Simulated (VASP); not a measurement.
# Zr (P6_3/mmc) in VASP: single point with PBEsol+D4

Aim: the single point of Zr with PBEsol+D4.

Program: VASP 6.6.1. These are calculated values, not measurements. Logs are shortened: lines on timing, memory, paths and dates and some standing lists are left out, and cuts for length are marked.

### Step 1. The cell of the first run

The structure is hexagonal, space group P6_3/mmc (No. 194). The conventional cell has a = 3.173 Å, b = 3.173 Å, c = 5.107 Å, α = 90.00°, β = 90.00°, γ = 120.00°. Within 4.1 Å of Zr (site symmetry -6m2) lie 12 Zr at 3.14 to 3.17 Å.

### Step 2. Single point, PBEsol+D4

Contents of INCAR:

```
ALGO = Normal
EDIFF = 1E-6
ENCUT = 500
GGA = PS
GGA_COMPAT = F
ISIF = 2
ISMEAR = 0
IVDW = 13
LASPH = T
LCHARG = F
LREAL = F
LWAVE = F
NBANDS = 19
NELM = 120
PREC = Accurate
SIGMA = 0.1
```

Contents of KPOINTS:

```
k-points
0
Gamma
  15 15 8
```

Contents of POSCAR:

```
Zr
1.0
    3.1732991042      0.0000000000      0.0000000000
   -1.5866495521      2.7481576380      0.0000000000
    0.0000000000      0.0000000000      5.1073712567
Zr
2
Direct
    0.3333333333      0.6666666667      0.2500000000
    0.6666666667      0.3333333333      0.7500000000
```

Potentials or basis: VASP PAW PBE potentials, release 64 (Zr_sv).

The run is started by

```console
$ cat potpaw_PBE.64/Zr_sv/POTCAR > POTCAR
$ mpirun -np 1 vasp_std > vasp.out
```

OUTCAR:

```text
EDIFF = 1E-6
   ENCUT = 500
   GGA = PS
   ISIF = 2
   ISMEAR = 0
   IVDW = 13
   LASPH = T
   LREAL = F
   NELM = 120
   PREC = Accurate

 ion  position               nearest neighbor table
   1  0.333  0.667  0.250-   2 3.14   2 3.14   2 3.14   2 3.14   2 3.14   2 3.14
   2  0.667  0.333  0.750-   1 3.14   1 3.14   1 3.14   1 3.14   1 3.14   1 3.14

  LATTYP: Found a hexagonal cell.
 ALAT       =     3.1732991042
 C/A-ratio  =     1.6094830928

  Lattice vectors:

 A1 = (   3.1732991042,   0.0000000000,   0.0000000000)
 A2 = (  -1.5866495521,   2.7481576380,   0.0000000000)
 A3 = (   0.0000000000,   0.0000000000,   5.1073712567)

Analysis of symmetry for initial positions (statically):
=====================================================================
 Subroutine PRICEL returns:
 Original cell was already a primitive cell.

 Routine SETGRP: Setting up the symmetry group for a
 hexagonal supercell.

 Subroutine GETGRP returns: Found 24 space group operations
 (whereof 12 operations were pure point group operations)
 out of a pool of 24 trial point group operations.

The static configuration has the point symmetry D_3d.
 The point group associated with its full space group is D_6h.

Analysis of symmetry for dynamics (positions and initial velocities):
=====================================================================
 Subroutine PRICEL returns:
 Original cell was already a primitive cell.

 Routine SETGRP: Setting up the symmetry group for a
 hexagonal supercell.

 Subroutine GETGRP returns: Found 24 space group operations
 (whereof 12 operations were pure point group operations)
 out of a pool of 24 trial point group operations.

The dynamic configuration has the point symmetry D_3d.
 The point group associated with its full space group is D_6h.

 Subroutine INISYM returns: Found 24 space group operations
 (whereof 12 operations are pure point group operations),
 and found     1 'primitive' translations

----------------------------------------------------------------------------------------

                                     Primitive cell

  volume of cell :      44.5400

  direct lattice vectors                    reciprocal lattice vectors
     3.173299104  0.000000000  0.000000000     0.315129450  0.181940073  0.000000000
    -1.586649552  2.748157638  0.000000000     0.000000000  0.363880145  0.000000000
     0.000000000  0.000000000  5.107371257     0.000000000  0.000000000  0.195795440

  length of vectors
     3.173299104  3.173299104  5.107371257     0.363880145  0.363880145  0.195795440

  position of ions in fractional coordinates (direct lattice)
     0.333333333  0.666666667  0.250000000
     0.666666667  0.333333333  0.750000000

  ion indices of the primitive-cell ions
   primitive index   ion index
                 1           1
                 2           2

----------------------------------------------------------------------------------------

 KPOINTS: k-points

Automatic generation of k-mesh.
 Grid dimensions read from file:
 generate k-points for:   15   15    8

 Generating k-lattice:

  Cartesian coordinates                     Fractional coordinates (reciprocal lattice)
     0.021008630  0.012129338  0.000000000     0.066666667 -0.000000000  0.000000000
     0.000000000  0.024258676  0.000000000     0.000000000  0.066666667  0.000000000
     0.000000000  0.000000000  0.024474430     0.000000000  0.000000000  0.125000000

  Length of vectors
     0.024258676  0.024258676  0.024474430

  Shift w.r.t. Gamma in fractional coordinates (k-lattice)
     0.000000000  0.000000000  0.000000000

 Subroutine IBZKPT returns following result:
 ===========================================

 Found    135 irreducible k-points:

 Following reciprocal coordinates:
            Coordinates               Weight
  0.000000  0.000000  0.000000      1.000000
  0.066667  0.000000  0.000000      6.000000
  0.133333  0.000000  0.000000      6.000000
  0.200000  0.000000  0.000000      6.000000
  0.266667  0.000000  0.000000      6.000000
  0.333333  0.000000  0.000000      6.000000
[... 16 lines left out ...]
  0.333333  0.200000  0.000000     12.000000
  0.400000  0.200000  0.000000      6.000000
 [... further k-points ...]
   k-points           NKPTS =    135   k-points in BZ     NKDIM =    135   number of bands    NBANDS=     19
   number of dos      NEDOS =    301   number of ions     NIONS =      2
   total plane-waves  NPLWV =  23040
   dimension x,y,z NGX =    24 NGY =   24 NGZ =   40
   dimension x,y,z NGXF=    48 NGYF=   48 NGZF=   80
   ions per type =               2
   NGX,Y,Z   is equivalent  to a cutoff of  12.57, 12.57, 13.02 a.u.
   NGXF,Y,Z  is equivalent  to a cutoff of  25.15, 25.15, 26.04 a.u.
 SYSTEM =  unknown system
   PREC   = accura    normal or accurate (medium, high low for compatibility)
   ISTART =      0    job   : 0-new  1-cont  2-samecut
   ICHARG =      2    charge: 1-file 2-atom 10-const
   ISPIN  =      1    spin polarized calculation?
   LNONCOLLINEAR =      F non collinear calculations
   LSORBIT =      F    spin-orbit coupling
   LASPH  =      T    aspherical Exc in radial PAW
   ENCUT  =  500.0 eV  36.75 Ry    6.06 a.u.   5.79  5.79  9.31*2*pi/ulx,y,z
   NELM   =    120;   NELMIN=  2; NELMDL= -5     # of ELM steps
   EDIFF  = 0.1E-05   stopping-criterion for ELM
   LREAL  =      F    real-space projection
   EDIFFG = 0.1E-04   stopping-criterion for IOM
   NSW    =      0    number of steps for IOM
   IBRION =     -1    ionic relax: 0-MD 1-quasi-New 2-CG
   NFREE  =      0    steps in history (QN), initial steepest desc. (CG)
   ISIF   =      2    stress and relaxation
   ISYM   =      2    0-nonsym 1-usesym 2-fastsym
   POTIM  = 0.5000    time-step for ionic-motion
   TEBEG  =    0.0;   TEEND  =   0.0 temperature during run
   PSTRESS=    0.0 pullay stress
   NELECT =      24.0000    total number of electrons
   NUPDOWN=      -1.0000    fix difference up-down
   EMIN   =  10.00;   EMAX   =-10.00  energy-range for DOS
   EFERMI =   0.00;   METHOD = LEGACY
   ISMEAR =     0;   SIGMA  =   0.10  broadening in eV -4-tet -1-fermi 0-gaus
   EFERMI_NEDOS =   21; number of points for ismear=-14 and -15
   IALGO  =     38    algorithm
   IMIX   =      4    mixing-type and parameters
     AMIX     =   0.40;   BMIX     =  1.00
     AMIX_MAG =   1.60;   BMIX_MAG =  1.00
  volume/ion in A,a.u.               =      22.27       150.29
  Fermi-wavevector in a.u.,A,eV,Ry     =   1.332177  2.517449 24.146194  1.774695
  Thomas-Fermi vector in A             =   2.461132
   LORBIT       =      0    0 simple, 1 ext, 2 COOP (PROOUT), +10 PAW based schemes
   GGA     = PS    functional components
   LHFCALC =     F    Hartree Fock is set to
   AEXX    =    0.0000 exact exchange contribution
   IVDW    =    13    specifies the selected vdW correction
   LEPSILON=     F    determine dielectric tensor
   LRPA    =     F    only Hartree local field effects (RPA)
 non-spin polarized calculation
 Gauss-broadening in eV      SIGMA  =   0.10
  energy-cutoff  :      500.00
  volume of cell :       44.54
 maximum number of plane-waves:      1152
 NGX is ok and might be reduce to    24

 number of electron      24.0000000 magnetization

 Free energy of the ion-electron system (eV)
  ---------------------------------------------------
  ext. energy  EPLUGINS =         0.00000000
  ---------------------------------------------------
  free energy    TOTEN  =       -18.16628053 eV

  energy without entropy =      -18.15603715  energy(sigma->0) =      -18.16115884

 E-fermi :   9.3832     XC(G=0): -11.4069

 val. band max:        9.3810066416   @ k =   0.2000   0.1333   0.3750
 cond. band min:       9.3938417276   @ k =   0.3333   0.3333   0.5000
 fundamental gap:      0.0128350860
 Fermi energy:         9.3832437749

 k-point     1 :       0.0000    0.0000    0.0000
  band No.  band energies     occupation
      1     -39.2826      2.00000
      2     -39.1022      2.00000
      3     -17.9085      2.00000
      4     -16.8995      2.00000
      5     -16.8995      2.00000
      6     -16.7604      2.00000
[... 11 lines left out ...]
     18      11.6570      0.00000
     19      14.0385      0.00000

 k-point     2 :       0.0667    0.0000    0.0000
  band No.  band energies     occupation
      1     -39.2763      2.00000
      2     -39.0994      2.00000
      3     -17.8927      2.00000
      4     -16.9362      2.00000
      5     -16.9113      2.00000
      6     -16.7829      2.00000
[... 11 lines left out ...]
     18      11.5373      0.00000
     19      14.1272      0.00000

 k-point     3 :       0.1333    0.0000    0.0000
  band No.  band energies     occupation
      1     -39.2584      2.00000
      2     -39.0916      2.00000
      3     -17.8467      2.00000
      4     -17.0399      2.00000
      5     -16.9439      2.00000
      6     -16.8884      2.00000
[... 11 lines left out ...]
     18      11.4225      0.00000
     19      14.3299      0.00000

 k-point     4 :       0.2000    0.0000    0.0000
  band No.  band energies     occupation
      1     -39.2312      2.00000
      2     -39.0807      2.00000
      3     -17.7745      2.00000
      4     -17.1920      2.00000
      5     -17.0384      2.00000
      6     -16.9899      2.00000
[... 407 lines left out ...]
     18      14.4563      0.00000
     19      15.2411      0.00000

 k-point    23 :       0.3333    0.2000    0.0000
  band No.  band energies     occupation
      1     -39.1057      2.00000
      2     -39.0571      2.00000
      3     -17.6224      2.00000
      4     -17.4646      2.00000
      5     -17.3716      2.00000
      6     -17.2669      2.00000
[... 11 lines left out ...]
     18      14.4276      0.00000
     19      15.9820      0.00000

 k-point    24 :       0.4000    0.2000    0.0000
  band No.  band energies     occupation
      1     -39.0959      2.00000
      2     -39.0593      2.00000
      3     -17.6476      2.00000
      4     -17.4598      2.00000
      5     -17.3292      2.00000
      6     -17.3021      2.00000
[... 11 lines left out ...]
     18      14.4169      0.00000
     19      16.1832      0.00000

 [... further k-points ...]

------------------------ aborting loop because EDIFF is reached ----------------------------------------

  DFT-D4 for vdW energy calculation

  Edisp (eV):   -0.25062

  FORCE on cell =-STRESS in cart. coord.  units (eV):
  Direction    XX          YY          ZZ          XY          YZ          ZX
  --------------------------------------------------------------------------------------
  -------------------------------------------------------------------------------------
  Total       0.01195     0.01195     0.01144     0.00000     0.00000     0.00000
  in kB       0.42969     0.42969     0.41169     0.00000     0.00000     0.00000
  external pressure =        0.42 kB  Pullay stress =        0.00 kB

 VOLUME and BASIS-vectors are now :
 -----------------------------------------------------------------------------
  energy-cutoff  :      500.00
  volume of cell :       44.54
      direct lattice vectors                 reciprocal lattice vectors
     3.173299104  0.000000000  0.000000000     0.315129450  0.181940073  0.000000000
    -1.586649552  2.748157638  0.000000000     0.000000000  0.363880145  0.000000000
     0.000000000  0.000000000  5.107371257     0.000000000  0.000000000  0.195795440

 POSITION                                       TOTAL-FORCE (eV/Angst)
 -----------------------------------------------------------------------------------
     -0.00000      1.83211      1.27684         0.000000      0.000000      0.000000
      1.58665      0.91605      3.83053        -0.000000      0.000000      0.000000
 -----------------------------------------------------------------------------------
    total drift:                               -0.000000      0.000000     -0.000000

  FREE ENERGIE OF THE ION-ELECTRON SYSTEM (eV)
  ---------------------------------------------------
  free  energy   TOTEN  =       -18.4169041644 eV

  energy  without entropy=      -18.4066607865  energy(sigma->0) =      -18.41178248
```

Run time: 98 s. Hardware: 1 thread of Intel Xeon (Emerald Rapids), shared host; peak memory 0.22 GiB.

Results:

```yaml
Free_energy: -18.4169 eV
Pressure: 0.0 GPa
Band_gap_on_the_k_mesh: zero (bands 12 and 13 overlap by 1.33 eV)
Dispersion_energy_per_atom: -0.125 eV
```

Levels at points of the mesh, in eV from the Fermi level:
| k point | band 8 | band 9 | band 10 | band 11 | band 12 | band 13 | band 14 | band 15 | band 16 | band 17 |
| --- | --- | --- | --- | --- | --- | --- | --- | --- | --- | --- |
| (0.00, 0.00, 0.00) | -26.13 | -5.77 | -3.18 | 0.86 | 0.86 | 0.92 | 1.26 | 1.58 | 1.58 | 2.27 |
| (0.00, 0.00, 0.50) | -26.21 | -4.02 | -4.02 | -0.02 | -0.02 | 0.78 | 0.78 | 0.78 | 0.78 | 4.13 |

Caveat: the PAW data sets were made with another functional, which shifts forces and pressure a little.
